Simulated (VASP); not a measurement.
# Cr (I4/mmm) in VASP: notebook, part 2 of 2

VASP 6.6.1. The steps go on from the part before.

**5. Single point, PBE (strain +0.080 along x and y, -0.080 along z)**

Input file INCAR:

```
SYSTEM = Cr
PREC = Accurate ; ENCUT = 520
EDIFF = 1E-7 ; ISMEAR = 0
SIGMA = 0.15 ; LREAL = .False.
LASPH = .True. ; NELM = 80
ALGO = Fast ; ISIF = 2
LWAVE = .False. ; LCHARG = .False.
GGA = PE ; NBANDS = 12
```

Input file KPOINTS:

```
Automatic mesh
0
Gamma
  24 24 24
  0 0 0
```

Input file POSCAR:

```
Cr
1.0
   -1.5573060000      1.5573060000      1.3265940000
    1.5573060000     -1.5573060000      1.3265940000
    1.5573060000      1.5573060000     -1.3265940000
Cr
1
Direct
    0.0000000000      0.0000000000      0.0000000000
```

Potentials or basis: VASP PAW PBE potentials, release 64 (Cr_pv).

The run is started by

```sh
$ cat potpaw_PBE.64/Cr_pv/POTCAR > POTCAR
$ mpirun -np 1 vasp_std > vasp.out
```

OUTCAR:

```text
SYSTEM = Cr
   PREC = Accurate
   ENCUT = 520
   EDIFF = 1E-7
   ISMEAR = 0
   LREAL = .False.
   LASPH = .True.
   NELM = 80
   ISIF = 2
   GGA = PE

 ion  position               nearest neighbor table
   1  0.000  0.000  0.000-

  LATTYP: Found a body centered tetragonal cell.
 ALAT       =     3.1146120000
 C/A-ratio  =     0.8518518519

  Lattice vectors:

 A1 = (  -1.5573060000,   1.5573060000,   1.3265940000)
 A2 = (   1.5573060000,  -1.5573060000,   1.3265940000)
 A3 = (   1.5573060000,   1.5573060000,  -1.3265940000)

Analysis of symmetry for initial positions (statically):
=====================================================================
 Subroutine PRICEL returns:
 Original cell was already a primitive cell.

 Routine SETGRP: Setting up the symmetry group for a
 body centered tetragonal supercell.

 Subroutine GETGRP returns: Found 16 space group operations
 (whereof 16 operations were pure point group operations)
 out of a pool of 16 trial point group operations.

The static configuration has the point symmetry D_4h.

Analysis of symmetry for dynamics (positions and initial velocities):
=====================================================================
 Subroutine PRICEL returns:
 Original cell was already a primitive cell.

 Routine SETGRP: Setting up the symmetry group for a
 body centered tetragonal supercell.

 Subroutine GETGRP returns: Found 16 space group operations
 (whereof 16 operations were pure point group operations)
 out of a pool of 16 trial point group operations.

The dynamic configuration has the point symmetry D_4h.

 Subroutine INISYM returns: Found 16 space group operations
 (whereof 16 operations are pure point group operations),
 and found     1 'primitive' translations

----------------------------------------------------------------------------------------

                                     Primitive cell

  volume of cell :      12.8690

  direct lattice vectors                    reciprocal lattice vectors
    -1.557306000  1.557306000  1.326594000     0.000000000  0.321067279  0.376905067
     1.557306000 -1.557306000  1.326594000     0.321067279  0.000000000  0.376905067
     1.557306000  1.557306000 -1.326594000     0.321067279  0.321067279  0.000000000

  length of vectors
     2.571041734  2.571041734  2.571041734     0.495117791  0.495117791  0.454057700

  position of ions in fractional coordinates (direct lattice)
     0.000000000  0.000000000  0.000000000

  ion indices of the primitive-cell ions
   primitive index   ion index
                 1           1

----------------------------------------------------------------------------------------

 KPOINTS: Automatic mesh

Automatic generation of k-mesh.
 Grid dimensions read from file:
 generate k-points for:   24   24   24

 Generating k-lattice:

  Cartesian coordinates                     Fractional coordinates (reciprocal lattice)
     0.000000000  0.013377803  0.015704378     0.041666667 -0.000000000  0.000000000
     0.013377803  0.000000000  0.015704378    -0.000000000  0.041666667  0.000000000
     0.013377803  0.013377803  0.000000000     0.000000000  0.000000000  0.041666667

  Length of vectors
     0.020629908  0.020629908  0.018919071

  Shift w.r.t. Gamma in fractional coordinates (k-lattice)
     0.000000000  0.000000000  0.000000000

 Subroutine IBZKPT returns following result:
 ===========================================

 Found   1063 irreducible k-points:

 Following reciprocal coordinates:
            Coordinates               Weight
  0.000000  0.000000  0.000000      1.000000
  0.041667  0.000000  0.000000      8.000000
  0.083333  0.000000 -0.000000      8.000000
  0.125000  0.000000 -0.000000      8.000000
  0.166667  0.000000 -0.000000      8.000000
  0.208333  0.000000 -0.000000      8.000000
[... 16 lines left out ...]
  0.416667  0.041667  0.000000     16.000000
  0.458333  0.041667  0.000000     16.000000
 [... further k-points ...]
   k-points           NKPTS =   1063   k-points in BZ     NKDIM =   1063   number of bands    NBANDS=     12
   number of dos      NEDOS =    301   number of ions     NIONS =      1
   total plane-waves  NPLWV =   8000
   dimension x,y,z NGX =    20 NGY =   20 NGZ =   20
   dimension x,y,z NGXF=    40 NGYF=   40 NGZF=   40
   ions per type =               1
   NGX,Y,Z   is equivalent  to a cutoff of  12.93, 12.93, 12.93 a.u.
   NGXF,Y,Z  is equivalent  to a cutoff of  25.86, 25.86, 25.86 a.u.
 SYSTEM =  Cr
   PREC   = accura    normal or accurate (medium, high low for compatibility)
   ISTART =      0    job   : 0-new  1-cont  2-samecut
   ICHARG =      2    charge: 1-file 2-atom 10-const
   ISPIN  =      1    spin polarized calculation?
   LNONCOLLINEAR =      F non collinear calculations
   LSORBIT =      F    spin-orbit coupling
   LASPH  =      T    aspherical Exc in radial PAW
   ENCUT  =  520.0 eV  38.22 Ry    6.18 a.u.   4.78  4.78  4.78*2*pi/ulx,y,z
   NELM   =     80;   NELMIN=  2; NELMDL= -5     # of ELM steps
   EDIFF  = 0.1E-06   stopping-criterion for ELM
   LREAL  =      F    real-space projection
   EDIFFG = 0.1E-05   stopping-criterion for IOM
   NSW    =      0    number of steps for IOM
   IBRION =     -1    ionic relax: 0-MD 1-quasi-New 2-CG
   NFREE  =      0    steps in history (QN), initial steepest desc. (CG)
   ISIF   =      2    stress and relaxation
   ISYM   =      2    0-nonsym 1-usesym 2-fastsym
   POTIM  = 0.5000    time-step for ionic-motion
   TEBEG  =    0.0;   TEEND  =   0.0 temperature during run
   PSTRESS=    0.0 pullay stress
   NELECT =      12.0000    total number of electrons
   NUPDOWN=      -1.0000    fix difference up-down
   EMIN   =  10.00;   EMAX   =-10.00  energy-range for DOS
   EFERMI =   0.00;   METHOD = LEGACY
   ISMEAR =     0;   SIGMA  =   0.15  broadening in eV -4-tet -1-fermi 0-gaus
   EFERMI_NEDOS =   21; number of points for ismear=-14 and -15
   IALGO  =     68    algorithm
   IMIX   =      4    mixing-type and parameters
     AMIX     =   0.40;   BMIX     =  1.00
     AMIX_MAG =   1.60;   BMIX_MAG =  1.00
  volume/ion in A,a.u.               =      12.87        86.84
  Fermi-wavevector in a.u.,A,eV,Ry     =   1.599386  3.022401 34.804183  2.558035
  Thomas-Fermi vector in A             =   2.696687
   LORBIT       =      0    0 simple, 1 ext, 2 COOP (PROOUT), +10 PAW based schemes
   GGA     = PE    functional components
   LHFCALC =     F    Hartree Fock is set to
   AEXX    =    0.0000 exact exchange contribution
   IVDW    =     0    specifies the selected vdW correction
   LEPSILON=     F    determine dielectric tensor
   LRPA    =     F    only Hartree local field effects (RPA)
 non-spin polarized calculation
 RMM-DIIS sequential band-by-band and
 Gauss-broadening in eV      SIGMA  =   0.15
  energy-cutoff  :      520.00
  volume of cell :       12.87
 maximum number of plane-waves:       357
   NGX =  9   NGY =  9   NGZ =  9

 number of electron      12.0000000 magnetization

 Free energy of the ion-electron system (eV)
  ---------------------------------------------------
  ext. energy  EPLUGINS =         0.00000000
  ---------------------------------------------------
  free energy    TOTEN  =        -9.24797350 eV

  energy without entropy =       -9.23366436  energy(sigma->0) =       -9.24081893

 E-fermi :   9.4696     XC(G=0): -13.0477

 val. band max:        9.4692962034   @ k =  -0.0833   0.0833   0.0000
 cond. band min:       9.4734123166   @ k =  -0.4167   0.4583   0.1250
 fundamental gap:      0.0041161132
 Fermi energy:         9.4696233534

 k-point     1 :       0.0000    0.0000    0.0000
  band No.  band energies     occupation
      1     -33.3431      2.00000
      2     -33.3431      2.00000
      3     -33.2052      2.00000
      4       2.0642      2.00000
      5       8.0218      2.00000
      6       9.3221      1.83581
      7       9.3221      1.83581
      8       9.7152      0.02057
      9      10.9887      0.00000
     10      16.6295      0.00000
     11      29.7651      0.00000
     12      29.7651      0.00000
[... 331 lines left out ...]
 k-point    24 :       0.4583    0.0417    0.0000
  band No.  band energies     occupation
      1     -33.9277      2.00000
      2     -33.5553      2.00000
      3     -33.3585      2.00000
      4       5.6505      2.00000
      5       7.0615      2.00000
      6      10.2518      0.00000
      7      10.7673      0.00000
      8      11.6071      0.00000
      9      12.1207      0.00000
     10      16.6200      0.00000
     11      18.9353      0.00000
     12      25.1108      0.00000

 [... further k-points ...]

------------------------ aborting loop because EDIFF is reached ----------------------------------------

  FORCE on cell =-STRESS in cart. coord.  units (eV):
  Direction    XX          YY          ZZ          XY          YZ          ZX
  --------------------------------------------------------------------------------------
  -------------------------------------------------------------------------------------
  Total       -2.3981835     -2.3981835      0.1972901      0.0000000     -0.0000000      0.0000000
  in kB     -298.5706161   -298.5706161     24.5623454      0.0000000     -0.0000000      0.0000000
  external PRESSURE =    -190.8596289 kB  Pullay stress =       0.0000000 kB

 VOLUME and BASIS-vectors are now :
 -----------------------------------------------------------------------------
  energy-cutoff  :      520.00
  volume of cell :       12.87
      direct lattice vectors                 reciprocal lattice vectors
    -1.557306000  1.557306000  1.326594000     0.000000000  0.321067279  0.376905067
     1.557306000 -1.557306000  1.326594000     0.321067279  0.000000000  0.376905067
     1.557306000  1.557306000 -1.326594000     0.321067279  0.321067279  0.000000000

 POSITION                                       TOTAL-FORCE (eV/Angst)
 -----------------------------------------------------------------------------------
      0.00000      0.00000      0.00000        -0.000000     -0.000000      0.000000
 -----------------------------------------------------------------------------------
    total drift:                                0.000000     -0.000000      0.000000

  FREE ENERGIE OF THE ION-ELECTRON SYSTEM (eV)
  ---------------------------------------------------
  free  energy   TOTEN  =        -9.2479735000 eV

  energy  without entropy=       -9.2336643604  energy(sigma->0) =       -9.24081893
```

Run time: 76 s. Hardware: 1 thread of Intel Xeon Platinum 8559C (Emerald Rapids), shared host; peak memory 0.26 GiB.

What came out:

```
Free energy            : -9.2480 eV
Pressure               : -19.1 GPa
Band gap on the k mesh : zero (band 6 reaches 11.61 eV, above the bottom of band 7 at 8.70 eV)
```

Caveat: the cell differs from its parent crystal (strain +0.080 along x and y, -0.080 along z); the run has no spin polarisation.

**6. Overview**

| cell | gap on the mesh (eV) | pressure (GPa) |
| --- | --- | --- |
| a = 2.502 Å, angles 106.3, 106.3, 115.9°, 1 atom | none | -6.1 |
| a = 2.402 Å, angles 112.9, 112.9, 102.7°, 1 atom | none | 30.2 |
| a = 2.533 Å, angles 107.4, 107.4, 113.7°, 1 atom | none | -15.9 |
| a = 2.571 Å, angles 105.4, 105.4, 117.9°, 1 atom | none | -19.1 |

Alike in all rows: task single point; level PBE; potentials or basis VASP PAW PBE potentials, release 64 (Cr_pv); no spin polarisation; k mesh 24 × 24 × 24; cutoff (eV) 520; smearing gaussian 0.15 eV.

Caveats: the run has no spin polarisation.

Total energies depend on the potentials used, so only differences within one code and one set of settings carry meaning.
